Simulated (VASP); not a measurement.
A run of VASP 6.6.1 is set up as follows.

Contents of INCAR:

```
  PREC = Accurate
  ENCUT = 400
  EDIFF = 1E-6
  ISMEAR = 0
  SIGMA = 0.04
  LREAL = False
  LASPH = True
  NELM = 120
  ALGO = Normal
  ISIF = 2
  LWAVE = False
  LCHARG = False
  LDIPOL = True
  IDIPOL = 3
  DIPOL = 0.5 0.5 0.357
  GGA = PS
  NBANDS = 20
  GGA_COMPAT = False
  NELMDL = -8
```

Contents of KPOINTS:

```
regular mesh
0
Gamma
  12 12 1
```

Contents of POSCAR:

```
WSe2
1.0
    3.2971907544      0.0000000000      0.0000000000
   -1.6485953772      2.8554509544      0.0000000000
    0.0000000000      0.0000000000     26.1600000000
Se W
2 1
Direct
    0.6666666667      0.3333333333      0.2936614129
    0.6666666667      0.3333333333      0.4209287257
    0.3333333333      0.6666666667      0.3573135765
```

Potentials or basis: VASP PAW PBE potentials, release 64 (Se, W_sv).

Run with:

```sh
$ cat potpaw_PBE.64/Se/POTCAR potpaw_PBE.64/W_sv/POTCAR > POTCAR
$ mpirun -np 1 vasp_std > vasp.out
```

Problem. Estimate the largest force.

Solution. 0.029 eV/Å.

Problem. What does it give for the band gap on the k mesh?

Solution. 1.58 eV.

Forces in eV/Å, atoms in the order of the input:
```
Se   0.000  0.000 -0.015
Se   0.000  0.000  0.029
W    0.000  0.000 -0.014
```

Caveat: the PAW data sets were made with another functional, which shifts forces and pressure a little; spin-orbit coupling is left out, which moves the levels of the heavy elements.

The PBEsol single point behind this (3 atoms in its input) took 1.8 min of wall time on one MPI rank of Intel Xeon 8481C. The host was shared with other jobs.
